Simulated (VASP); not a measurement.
# MgO (Fm-3m) in VASP: a series of runs

MgO is run at these levels: PBE; tasks: single point.

Everything below comes from runs of VASP 6.6.1. Logs are shortened: lines on timing, memory, paths and dates and some standing lists are left out, and cuts for length are marked.

### 1 The cell of the first run

The structure is cubic, space group Fm-3m (No. 225). Conventional cell: a = 4.204 Å, b = 4.204 Å, c = 4.204 Å, α = 90.00°, β = 90.00°, γ = 90.00°. Mg (site symmetry m-3m) has 6 O at 2.10 Å within 2.8 Å. O (site symmetry m-3m) has 6 Mg at 2.10 Å within 2.8 Å.

### 2 Single point, PBE

Contents of INCAR:

```
SYSTEM = MgO
PREC = Accurate
ENCUT = 600
EDIFF = 1E-6
ISMEAR = 0
SIGMA = 0.01
LREAL = .False.
LASPH = .True.
NELM = 120
ALGO = Normal
ISIF = 2
LWAVE = .False.
LCHARG = .False.
GGA = PE
NBANDS = 11
GGA_COMPAT = .False.
```

Contents of KPOINTS:

```
regular mesh
0
Gamma
  4 4 4
  0 0 0
```

Contents of POSCAR:

```
MgO
1.0
    0.0000000000      2.1021674158      2.1021674158
    2.1021674158      0.0000000000      2.1021674158
    2.1021674158      2.1021674158      0.0000000000
Mg O
1 1
Direct
    0.0000000000      0.0000000000      0.0000000000
    0.5000000000      0.5000000000      0.5000000000
```

Potentials or basis: VASP PAW PBE potentials, release 64 (Mg, O).

Started as:

```console
$ cat potpaw_PBE.64/Mg/POTCAR potpaw_PBE.64/O/POTCAR > POTCAR
$ mpirun -np 1 vasp_std > vasp.out
```

OUTCAR:

```text
SYSTEM = MgO
   PREC = Accurate
   ENCUT = 600
   EDIFF = 1E-6
   ISMEAR = 0
   LREAL = .False.
   LASPH = .True.
   NELM = 120
   ISIF = 2
   GGA = PE

 ion  position               nearest neighbor table
   1  0.000  0.000  0.000-   2 2.10   2 2.10   2 2.10   2 2.10   2 2.10   2 2.10
   2  0.500  0.500  0.500-   1 2.10   1 2.10   1 2.10   1 2.10   1 2.10   1 2.10

  LATTYP: Found a face centered cubic cell.
 ALAT       =     4.2043348316

  Lattice vectors:

 A1 = (   0.0000000000,   2.1021674158,   2.1021674158)
 A2 = (   2.1021674158,   0.0000000000,   2.1021674158)
 A3 = (   2.1021674158,   2.1021674158,   0.0000000000)

Analysis of symmetry for initial positions (statically):
=====================================================================
 Subroutine PRICEL returns:
 Original cell was already a primitive cell.

 Routine SETGRP: Setting up the symmetry group for a
 face centered cubic supercell.

 Subroutine GETGRP returns: Found 48 space group operations
 (whereof 48 operations were pure point group operations)
 out of a pool of 48 trial point group operations.

The static configuration has the point symmetry O_h .

Analysis of symmetry for dynamics (positions and initial velocities):
=====================================================================
 Subroutine PRICEL returns:
 Original cell was already a primitive cell.

 Routine SETGRP: Setting up the symmetry group for a
 face centered cubic supercell.

 Subroutine GETGRP returns: Found 48 space group operations
 (whereof 48 operations were pure point group operations)
 out of a pool of 48 trial point group operations.

The dynamic configuration has the point symmetry O_h .

 Subroutine INISYM returns: Found 48 space group operations
 (whereof 48 operations are pure point group operations),
 and found     1 'primitive' translations

----------------------------------------------------------------------------------------

                                     Primitive cell

  volume of cell :      18.5794

  direct lattice vectors                    reciprocal lattice vectors
     0.000000000  2.102167416  2.102167416    -0.237849753  0.237849753  0.237849753
     2.102167416  0.000000000  2.102167416     0.237849753 -0.237849753  0.237849753
     2.102167416  2.102167416  0.000000000     0.237849753  0.237849753 -0.237849753

  length of vectors
     2.972913670  2.972913670  2.972913670     0.411967856  0.411967856  0.411967856

  position of ions in fractional coordinates (direct lattice)
     0.000000000  0.000000000  0.000000000
     0.500000000  0.500000000  0.500000000

  ion indices of the primitive-cell ions
   primitive index   ion index
                 1           1
                 2           2

----------------------------------------------------------------------------------------

 KPOINTS: regular mesh

Automatic generation of k-mesh.
 Grid dimensions read from file:
 generate k-points for:    4    4    4

 Generating k-lattice:

  Cartesian coordinates                     Fractional coordinates (reciprocal lattice)
    -0.059462438  0.059462438  0.059462438     0.250000000  0.000000000  0.000000000
     0.059462438 -0.059462438  0.059462438     0.000000000  0.250000000  0.000000000
     0.059462438  0.059462438 -0.059462438     0.000000000  0.000000000  0.250000000

  Length of vectors
     0.102991964  0.102991964  0.102991964

  Shift w.r.t. Gamma in fractional coordinates (k-lattice)
     0.000000000  0.000000000  0.000000000

 Subroutine IBZKPT returns following result:
 ===========================================

 Found      8 irreducible k-points:

 Following reciprocal coordinates:
            Coordinates               Weight
  0.000000  0.000000  0.000000      1.000000
  0.250000  0.000000  0.000000      8.000000
  0.500000  0.000000  0.000000      4.000000
  0.250000  0.250000  0.000000      6.000000
  0.500000  0.250000  0.000000     24.000000
 -0.250000  0.250000  0.000000     12.000000
  0.500000  0.500000  0.000000      3.000000
 -0.250000  0.500000  0.250000      6.000000
   k-points           NKPTS =      8   k-points in BZ     NKDIM =      8   number of bands    NBANDS=     11
   number of dos      NEDOS =    301   number of ions     NIONS =      2
   total plane-waves  NPLWV =  13824
   dimension x,y,z NGX =    24 NGY =   24 NGZ =   24
   dimension x,y,z NGXF=    48 NGYF=   48 NGZF=   48
   ions per type =               1   1
   NGX,Y,Z   is equivalent  to a cutoff of  13.42, 13.42, 13.42 a.u.
   NGXF,Y,Z  is equivalent  to a cutoff of  26.84, 26.84, 26.84 a.u.
 SYSTEM =  MgO
   PREC   = accura    normal or accurate (medium, high low for compatibility)
   ISTART =      0    job   : 0-new  1-cont  2-samecut
   ICHARG =      2    charge: 1-file 2-atom 10-const
   ISPIN  =      1    spin polarized calculation?
   LNONCOLLINEAR =      F non collinear calculations
   LSORBIT =      F    spin-orbit coupling
   LASPH  =      T    aspherical Exc in radial PAW
   ENCUT  =  600.0 eV  44.10 Ry    6.64 a.u.   5.94  5.94  5.94*2*pi/ulx,y,z
   NELM   =    120;   NELMIN=  2; NELMDL= -5     # of ELM steps
   EDIFF  = 0.1E-05   stopping-criterion for ELM
   LREAL  =      F    real-space projection
   EDIFFG = 0.1E-04   stopping-criterion for IOM
   NSW    =      0    number of steps for IOM
   IBRION =     -1    ionic relax: 0-MD 1-quasi-New 2-CG
   NFREE  =      0    steps in history (QN), initial steepest desc. (CG)
   ISIF   =      2    stress and relaxation
   ISYM   =      2    0-nonsym 1-usesym 2-fastsym
   POTIM  = 0.5000    time-step for ionic-motion
   TEBEG  =    0.0;   TEEND  =   0.0 temperature during run
   PSTRESS=    0.0 pullay stress
   NELECT =       8.0000    total number of electrons
   NUPDOWN=      -1.0000    fix difference up-down
   EMIN   =  10.00;   EMAX   =-10.00  energy-range for DOS
   EFERMI =   0.00;   METHOD = LEGACY
   ISMEAR =     0;   SIGMA  =   0.01  broadening in eV -4-tet -1-fermi 0-gaus
   EFERMI_NEDOS =   21; number of points for ismear=-14 and -15
   IALGO  =     38    algorithm
   IMIX   =      4    mixing-type and parameters
     AMIX     =   0.40;   BMIX     =  1.00
     AMIX_MAG =   1.60;   BMIX_MAG =  1.00
  volume/ion in A,a.u.               =       9.29        62.69
  Fermi-wavevector in a.u.,A,eV,Ry     =   1.236216  2.336109 20.792816  1.528229
  Thomas-Fermi vector in A             =   2.370833
   LORBIT       =      0    0 simple, 1 ext, 2 COOP (PROOUT), +10 PAW based schemes
   GGA     = PE    functional components
   LHFCALC =     F    Hartree Fock is set to
   AEXX    =    0.0000 exact exchange contribution
   IVDW    =     0    specifies the selected vdW correction
   LEPSILON=     F    determine dielectric tensor
   LRPA    =     F    only Hartree local field effects (RPA)
 non-spin polarized calculation
 Gauss-broadening in eV      SIGMA  =   0.01
  energy-cutoff  :      600.00
  volume of cell :       18.58
 maximum number of plane-waves:       636
   NGX = 11   NGY = 11   NGZ = 11

 number of electron       8.0000004 magnetization

 Free energy of the ion-electron system (eV)
  ---------------------------------------------------
  ext. energy  EPLUGINS =         0.00000000
  ---------------------------------------------------
  free energy    TOTEN  =       -11.89320407 eV

  energy without entropy =      -11.89320407  energy(sigma->0) =      -11.89320407

 E-fermi :   3.2896     XC(G=0): -11.1013

 val. band max:        3.2416271289   @ k =   0.0000   0.0000   0.0000
 cond. band min:       8.0153076595   @ k =   0.0000   0.0000   0.0000
 fundamental gap:      4.7736805306
 Fermi energy:         3.2896257308

 k-point     1 :       0.0000    0.0000    0.0000
  band No.  band energies     occupation
      1     -14.0512      2.00000
      2       3.2416      2.00000
      3       3.2416      2.00000
      4       3.2416      2.00000
      5       8.0153      0.00000
      6      19.0624      0.00000
      7      19.0624      0.00000
      8      19.0624      0.00000
      9      22.9946      0.00000
     10      24.7737      0.00000
     11      24.7737      0.00000

 k-point     2 :       0.2500    0.0000    0.0000
  band No.  band energies     occupation
      1     -13.4577      2.00000
      2       0.5690      2.00000
      3       2.8974      2.00000
      4       2.8974      2.00000
      5      10.3744      0.00000
      6      15.8446      0.00000
      7      19.9299      0.00000
      8      19.9299      0.00000
      9      23.4251      0.00000
     10      23.4251      0.00000
     11      25.3129      0.00000

 k-point     3 :       0.5000    0.0000    0.0000
  band No.  band energies     occupation
      1     -12.7522      2.00000
      2      -1.4045      2.00000
      3       2.5818      2.00000
      4       2.5818      2.00000
      5      11.1650      0.00000
      6      15.9070      0.00000
      7      19.5979      0.00000
      8      19.5979      0.00000
      9      24.2043      0.00000
     10      25.8036      0.00000
     11      25.8036      0.00000

 k-point     4 :       0.2500    0.2500    0.0000
  band No.  band energies     occupation
      1     -13.2933      2.00000
      2       0.5953      2.00000
      3       2.4989      2.00000
      4       2.4989      2.00000
      5      11.3631      0.00000
      6      14.4106      0.00000
      7      18.7851      0.00000
      8      20.7575      0.00000
      9      20.7575      0.00000
     10      26.6574      0.00000
     11      30.6224      0.00000

 k-point     5 :       0.5000    0.2500    0.0000
  band No.  band energies     occupation
      1     -12.6324      2.00000
      2      -0.5988      2.00000
      3       1.3116      2.00000
      4       2.2153      2.00000
      5      12.9673      0.00000
      6      14.8587      0.00000
      7      16.5834      0.00000
      8      20.9502      0.00000
      9      22.0986      0.00000
     10      27.7916      0.00000
     11      30.0751      0.00000

 k-point     6 :      -0.2500    0.2500    0.0000
  band No.  band energies     occupation
      1     -12.8262      2.00000
      2      -0.2763      2.00000
      3       1.2284      2.00000
      4       2.5822      2.00000
      5      12.7660      0.00000
      6      15.0615      0.00000
      7      17.3223      0.00000
      8      20.8215      0.00000
      9      23.2566      0.00000
     10      24.2794      0.00000
     11      29.0659      0.00000

 k-point     7 :       0.5000    0.5000    0.0000
  band No.  band energies     occupation
      1     -12.4917      2.00000
      2      -0.8700      2.00000
      3       1.8838      2.00000
      4       1.8838      2.00000
      5      12.3584      0.00000
      6      13.2601      0.00000
      7      16.3959      0.00000
      8      22.2899      0.00000
      9      22.2899      0.00000
     10      28.6468      0.00000
     11      30.1445      0.00000

 k-point     8 :      -0.2500    0.5000    0.2500
  band No.  band energies     occupation
      1     -12.4378      2.00000
      2       0.2654      2.00000
      3       0.2654      2.00000
      4       1.4597      2.00000
      5      14.9220      0.00000
      6      14.9220      0.00000
      7      15.4672      0.00000
      8      18.8160      0.00000
      9      25.2567      0.00000
     10      25.2567      0.00000
     11      29.6496      0.00000

------------------------ aborting loop because EDIFF is reached ----------------------------------------

  FORCE on cell =-STRESS in cart. coord.  units (eV):
  Direction    XX          YY          ZZ          XY          YZ          ZX
  --------------------------------------------------------------------------------------
  -------------------------------------------------------------------------------------
  Total        0.5406269      0.5406269      0.5406269      0.0000000      0.0000000     -0.0000000
  in kB       46.6204400     46.6204400     46.6204400      0.0000000      0.0000000     -0.0000000
  external PRESSURE =      46.6204400 kB  Pullay stress =       0.0000000 kB

 VOLUME and BASIS-vectors are now :
 -----------------------------------------------------------------------------
  energy-cutoff  :      600.00
  volume of cell :       18.58
      direct lattice vectors                 reciprocal lattice vectors
     0.000000000  2.102167416  2.102167416    -0.237849753  0.237849753  0.237849753
     2.102167416  0.000000000  2.102167416     0.237849753 -0.237849753  0.237849753
     2.102167416  2.102167416  0.000000000     0.237849753  0.237849753 -0.237849753

 POSITION                                       TOTAL-FORCE (eV/Angst)
 -----------------------------------------------------------------------------------
      0.00000      0.00000      0.00000         0.000000      0.000000      0.000000
      2.10217      2.10217      2.10217        -0.000000     -0.000000     -0.000000
 -----------------------------------------------------------------------------------
    total drift:                               -0.000000     -0.000000      0.000000

  FREE ENERGIE OF THE ION-ELECTRON SYSTEM (eV)
  ---------------------------------------------------
  free  energy   TOTEN  =       -11.8932040730 eV

  energy  without entropy=      -11.8932040730  energy(sigma->0) =      -11.89320407
```

Wall time 6.5 s (1 thread of Intel Xeon 8481C, shared host); peak memory 0.13 GiB.

Results:

```yaml
Free_energy: -11.8932 eV
Pressure: 4.7 GPa
Band_gap_on_the_k_mesh: 4.77 eV
```

Levels at points of the mesh, in eV from the valence-band top:
| k point | band 2 | band 3 | band 4 | band 5 | band 6 | band 7 |
| --- | --- | --- | --- | --- | --- | --- |
| (0.00, 0.00, 0.00) | 0.00 | 0.00 | 0.00 | 4.77 | 15.82 | 15.82 |
| (0.50, 0.00, 0.00) | -4.65 | -0.66 | -0.66 | 7.92 | 12.67 | 16.36 |
| (0.50, 0.50, 0.00) | -4.11 | -1.36 | -1.36 | 9.12 | 10.02 | 13.15 |

Caveat: the k points lie up to 0.65 Å⁻¹ apart.

(Part 1 of 2 ends here.)
